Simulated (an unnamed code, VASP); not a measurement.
## One calculation of Al3GaN4, two programs

INCAR

```
ALGO     = Normal         # electronic algorithm
EDIFF    = 1E-7           # SCF threshold, eV
ENCUT    = 520            # plane-wave cutoff, eV
GGA      = PS             # functional
ISIF     = 2              # what is computed and relaxed
ISMEAR   = 0              # smearing method
LASPH    = T              # aspherical terms in the spheres
LCHARG   = T              # write CHGCAR
LELF     = T              # ELF
LREAL    = F              # projectors in reciprocal space
LVHAR    = T            
LWAVE    = F              # write WAVECAR
NBANDS   = 31             # bands
NELM     = 60             # most SCF steps
PREC     = Accurate       # precision mode
SIGMA    = 0.05           # smearing width, eV
```

File KPOINTS:

```
k-points
0
Gamma
  6 6 6
```

Contents of POSCAR:

```
Al3GaN4
1.0
    4.4014385300      0.0000000000      0.0000000000
    0.0000000000      4.4014385300      0.0000000000
    0.0000000000      0.0000000000      4.4014385300
Al Ga N
3 1 4
Direct
    0.4870916288      0.4870916288     -0.0135255038
    0.5000000000      0.0000000000      0.5000000000
    0.0000000000      0.5000000000      0.5000000000
    0.0000000000      0.0000000000      0.0000000000
    0.7441634300      0.7441634300      0.2558365700
    0.7441634300      0.2558365700      0.7441634300
    0.2558365700      0.7441634300      0.7441634300
    0.2558365700      0.2558365700      0.2558365700
```

Input for the unnamed code:

```yaml
crystal:
  lattice:
    - [4.40143853, 0.0, 0.0]
    - [0.0, 4.40143853, 0.0]
    - [0.0, 0.0, 4.40143853]
  atoms:
    - { symbol: Al, position: [0.4870916288, 0.4870916288, -0.0135255038] }
    - { symbol: Al, position: [0.5, 0.0, 0.5] }
    - { symbol: Al, position: [0.0, 0.5, 0.5] }
    - { symbol: Ga, position: [0.0, 0.0, 0.0] }
    - { symbol: "N", position: [0.74416343, 0.74416343, 0.25583657] }
    - { symbol: "N", position: [0.74416343, 0.25583657, 0.74416343] }
    - { symbol: "N", position: [0.25583657, 0.74416343, 0.74416343] }
    - { symbol: "N", position: [0.25583657, 0.25583657, 0.25583657] }
basis:
  ecutwfc: 420
kpoints:
  mp_grid: { grid: [6, 6, 6] }
hamiltonian:
  xc: pbesol
scf:
  occupations: { method: gaussian, width: 0.05 }
output:
  forces: true
  stress: true
  eigenvalues: true
```

Alike in both runs: task single point; functional PBEsol; k mesh 6 × 6 × 6; occupations gaussian, width 0.05 eV; no spin polarisation.

|  | VASP | unnamed code |
| --- | --- | --- |
| version | VASP 6.6.1 | unnamed code |
| potentials or method | VASP PAW PBE potentials, release 64 (Al, Ga_d, N) | scalar-relativistic, plane waves, PAW |
| plane-wave cutoff (eV) | 520 | 420 |
| valence electrons in the cell | 42 | 42 |

|  | VASP | unnamed code | unnamed code less VASP |
| --- | --- | --- | --- |
| gap on the k mesh at the Fermi level (eV) | 2.89 | 2.89 | +0.003 |
| least direct gap on the mesh (eV) | 2.89 | 2.89 | +0.003 |
| pressure (GPa) | 1.0 | 1.1 | +0.06 |
| traceless stress, the component that is largest in VASP (GPa) | -0.92 | -0.90 | +0.017 |
| rms of the force components (eV/Å) | 0.431 | 0.428 | -0.0031 |

VASP's potentials were made for PBE, not for PBEsol. Atom by atom the forces differ by 0.005 eV/Å (rms over components).

How long it took:

- unnamed code: 6.7 s of wall time on 2 threads of an Intel Xeon Platinum 8375C (Ice Lake), started by `dft run input.yaml --threads 2 --pin off --max-ram 5120MiB --backend cpu --events-out ev --progress --plain --runs-dir out`.

Each run was timed once on a host shared with other jobs, which can slow it. A run may also have computed things that aren't shown. The unnamed code was a development build. These times show the scale of the cost.
